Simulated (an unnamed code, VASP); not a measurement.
**One calculation of Ni, two programs**

POSCAR

```
Ni
1.0
    0.0000000000      1.7691500000      1.7691500000
    1.7691500000      0.0000000000      1.7691500000
    1.7691500000      1.7691500000      0.0000000000
Ni
1
Direct
    0.0000000000      0.0000000000      0.0000000000
```

INCAR.step1

```
SYSTEM = Ni
PREC     = Accurate       ! precision mode
ENCUT    = 660            ! plane-wave cutoff, eV
ISMEAR   = -1             ! smearing method
SIGMA    = 0.1            ! smearing width, eV
LREAL    = .FALSE.        ! projectors in reciprocal space
LASPH    = .TRUE.         ! aspherical terms in the spheres
NELM     = 200            ! most SCF steps
ISPIN    = 2              ! spin polarisation
MAGMOM   = 2              ! initial moments
LMAXMIX  = 4              ! l up to which the mixer works
NBANDS   = 15             ! bands
GGA      = PE             ! functional
ALGO     = Normal         ! electronic algorithm
EDIFF    = 1E-5           ! SCF threshold, eV
LWAVE    = .TRUE.         ! write WAVECAR
LCHARG   = .FALSE.        ! write CHGCAR
GGA_COMPAT= .FALSE.
```

The input INCAR.step2:

```
SYSTEM = Ni
PREC     = Accurate       ! precision mode
ENCUT    = 660            ! plane-wave cutoff, eV
EDIFF    = 1E-6           ! SCF threshold, eV
ISMEAR   = -1             ! smearing method
SIGMA    = 0.1            ! smearing width, eV
LREAL    = .FALSE.        ! projectors in reciprocal space
LASPH    = .TRUE.         ! aspherical terms in the spheres
NELM     = 200            ! most SCF steps
ALGO     = Normal         ! electronic algorithm
ISIF     = 2              ! what is computed and relaxed
LWAVE    = .FALSE.        ! write WAVECAR
LCHARG   = .FALSE.        ! write CHGCAR
ISPIN    = 2              ! spin polarisation
MAGMOM   = 2              ! initial moments
LORBIT   = 11             ! projections on sites
LMAXMIX  = 4              ! l up to which the mixer works
METAGGA  = R2SCAN         ! meta-GGA
LMIXTAU  = .TRUE.       
NBANDS   = 15             ! bands
ISTART   = 1            
GGA_COMPAT= .FALSE.
```

KPOINTS

```
Automatic mesh
0
G
  12 12 12
  0 0 0
```

Input for the unnamed code:

```yaml
crystal:
  lattice:
    - [0.0, 1.76915, 1.76915]
    - [1.76915, 0.0, 1.76915]
    - [1.76915, 1.76915, 0.0]
  atoms:
    - { symbol: Ni, position: [0.0, 0.0, 0.0], spin: 2.0 }
magnetization:
  spin_polarized: true
hamiltonian:
  xc: r2scan
  pseudopotentials: { kind: paw }
basis:
  ecutwfc: 500
kpoints:
  mp_grid: { grid: [12, 12, 12] }
scf:
  occupations: { method: fermi_dirac, width: 0.1 }
  lower_state_search: "off"
  algorithm: density_mixing
  max_iter: 70
  mixing: { algorithm: msr1, preconditioner: ldos }
output:
  forces: true
  stress: true
```

Alike in both runs: task single point; functional r2SCAN; k mesh 12 × 12 × 12; occupations fermi-dirac, width 0.1 eV; collinear spin.

|  | VASP | unnamed code |
| --- | --- | --- |
| version | VASP 6.6.1 | unnamed code |
| potentials or method | VASP PAW PBE potentials, release 64 (Ni) | PAW, plane waves, scalar-relativistic |
| plane-wave cutoff (eV) | 660 | 500 |
| valence electrons in the cell | 10 | 18 |

|  | VASP | unnamed code | unnamed code less VASP |
| --- | --- | --- | --- |
| pressure (GPa) | -9.4 | -9.8 | -0.46 |
| net moment per atom (μB) | 0.73 | 0.75 | +0.013 |
| size of the moment on the site where the two differ most (μB) | 0.76 | 0.82 | +0.057 |

VASP's potentials were made for PBE, not for r2SCAN. Site moments also hang on the region over which each program counts them. VASP's potentials hold 10 valence electrons a cell and the unnamed code's 18, so a difference there can come from the potentials and not from the codes.

How long it took:

- unnamed code: 2.8 s of wall time on 2 threads of an Arm Neoverse V1, started by `dft run input.yaml --threads 2 --pin off --max-ram 5120MiB --backend cpu --events-out ev --progress --plain --runs-dir out`.

Each run was timed once on a host shared with other jobs, which can slow it. A time includes anything else that the run computed. The unnamed code was a development build.
